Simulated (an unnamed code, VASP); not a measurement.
# CuO in VASP and in the unnamed code

INCAR

```
PREC = Accurate
ENCUT = 600
EDIFF = 1E-6
ISMEAR = 0
SIGMA = 0.05
LREAL = False
LASPH = True
NELM = 200
ALGO = Normal
ISIF = 2
LWAVE = False
LCHARG = False
ISPIN = 2
MAGMOM = 0.5 -0.5 0 0
LORBIT = 11
LMAXMIX = 4
LDAU = True
LDAUTYPE = 2
LDAUL = 2 -1
LDAUU = 3 0
LDAUJ = 0 0
LDAUPRINT = 1
GGA = PE
NBANDS = 29
GGA_COMPAT = False
```

KPOINTS

```
regular mesh
0
Gamma
  7 7 4
```

Contents of POSCAR:

```
CuO
1.0
    2.3446497600     -1.7133998200      0.0000000000
    2.3446497600      1.7133998200      0.0000000000
   -0.8605499100      0.0000000000      5.0594394800
Cu O
2 2
Direct
    0.0032000000      0.4968000000      0.0000000000
    0.4968000000      0.0032000000      0.5000000000
    0.5714000000      0.4056000000      0.2537000000
    0.4056000000      0.5714000000      0.7537000000
```

Input for the unnamed code:

```yaml
crystal:
  lattice:
    - [2.34464976, -1.71339982, 0.0]
    - [2.34464976, 1.71339982, 0.0]
    - [-0.86054991, 0.0, 5.05943948]
  atoms:
    - { symbol: Cu, position: [0.0032, 0.4968, 0.0], spin: 0.48 }
    - { symbol: Cu, position: [0.4968, 0.0032, 0.5], spin: -0.48 }
    - { symbol: O, position: [0.5714, 0.4056, 0.2537] }
    - { symbol: O, position: [0.4056, 0.5714, 0.7537] }
basis:
  ecutwfc: 420
  ecutrho_ratio: 4
kpoints:
  mp_grid: { grid: [7, 7, 4] }
hamiltonian:
  xc: pbe
  hubbard:
    sites:
      - { site: 0, l: d, u_eff: 3.0, starting_ns: [{ spin: up, occupation_matrix: s0up }, { spin: down, occupation_matrix: s0down }] }
      - { site: 1, l: d, u_eff: 3.0, starting_ns: [{ spin: up, occupation_matrix: s1up }, { spin: down, occupation_matrix: s1down }] }
    occupation_matrices:
      s0up:
        matrix:
          - [0.97, 0.0, 0.0, 0.0, 0.0]
          - [0.0, 0.97, 0.0, 0.0, 0.0]
          - [0.0, 0.0, 0.97, 0.0, 0.0]
          - [0.0, 0.0, 0.0, 0.97, 0.0]
          - [0.0, 0.0, 0.0, 0.0, 0.97]
      s0down:
        matrix:
          - [0.96984, 0.00964, -0.00691, 0.00315, 0.00141]
          - [0.00964, 0.39148, 0.4146, -0.18913, -0.08455]
          - [-0.00691, 0.4146, 0.67287, 0.13554, 0.0606]
          - [0.00315, -0.18913, 0.13554, 0.90817, -0.02764]
          - [0.00141, -0.08455, 0.0606, -0.02764, 0.95764]
      s1up:
        matrix:
          - [0.96984, 0.00964, 0.00691, 0.00315, -0.00141]
          - [0.00964, 0.39148, -0.4146, -0.18913, 0.08455]
          - [0.00691, -0.4146, 0.67287, -0.13554, 0.0606]
          - [0.00315, -0.18913, -0.13554, 0.90817, 0.02764]
          - [-0.00141, 0.08455, 0.0606, 0.02764, 0.95764]
      s1down:
        matrix:
          - [0.97, 0.0, 0.0, 0.0, 0.0]
          - [0.0, 0.97, 0.0, 0.0, 0.0]
          - [0.0, 0.0, 0.97, 0.0, 0.0]
          - [0.0, 0.0, 0.0, 0.97, 0.0]
          - [0.0, 0.0, 0.0, 0.0, 0.97]
    ns_hold: { iters: 8 }
scf:
  occupations: { method: gaussian, width: 0.05 }
  lower_state_search: "off"
  max_iter: 150
output:
  forces: true
  stress: true
  eigenvalues: true
  populations: true
  hubbard: { sites: [{ site: 0, l: d }, { site: 1, l: d }] }
magnetization:
  spin_polarized: true
  spin_locking: { lock_spins: true, n_iters: 12 }
```

Alike in both runs: task single point; functional PBE; k mesh 7 × 7 × 4; occupations gaussian, width 0.05 eV; collinear spin; Hubbard terms Cu d U = 3.0 eV.

|  | VASP | unnamed code |
| --- | --- | --- |
| version | VASP 6.6.1 | unnamed code |
| potentials or method | VASP PAW PBE potentials, release 64 (Cu, O) | scalar-relativistic, plane waves, PAW |
| plane-wave cutoff (eV) | 600 | 420 |
| valence electrons in the cell | 34 | 50 |

The unnamed code gave:

| Item | Value |
| --- | --- |
| gap on the k mesh at the Fermi level (eV) | 0.20 |
| least direct gap on the mesh (eV) | 0.67 |
| pressure (GPa) | 7.2 |
| traceless stress, the component that is largest in VASP (GPa) | -1.62 |
| rms of the force components (eV/Å) | 0.452 |
| net moment per atom (μB) | 0.00 |
| size of the moment on the site where the two differ most (μB) | 0.50 |

Task: Estimate VASP's values.

Result: gap on the k mesh at the Fermi level (eV): 0.35; least direct gap on the mesh (eV): 0.71; pressure (GPa): 4.6; traceless stress, the component that is largest in VASP (GPa): -0.98; rms of the force components (eV/Å): 0.431; net moment per atom (μB): 0.00; size of the moment on the site where the two differ most (μB): 0.53.

Site moments also hang on the region over which each program counts them. The programs project onto different local orbitals, so the same U acts differently, and such runs can settle in different states. Atom by atom the forces differ by 0.021 eV/Å (rms over components). VASP's potentials hold 34 valence electrons a cell and the unnamed code's 50, so a difference there can come from the potentials and not from the codes. The unnamed code's warnings: stress scf threshold loose.

How long it took:

|  | VASP | unnamed code |
| --- | --- | --- |
| wall time | not given | 40 s |
| run on | 1 core | 2 threads |
| processor | virtual AMD Turin | Arm Neoverse V1 |
| launch command | `mpirun -np 1 vasp_std > vasp.out` | `dft run input.yaml --threads 2 --pin off --max-ram 3072MiB --backend cpu --events-out ev --progress --plain --runs-dir out` |

Each time is that of a single run on a shared host, so it is rough. A run may also have computed things that aren't shown. The unnamed code was a development build.
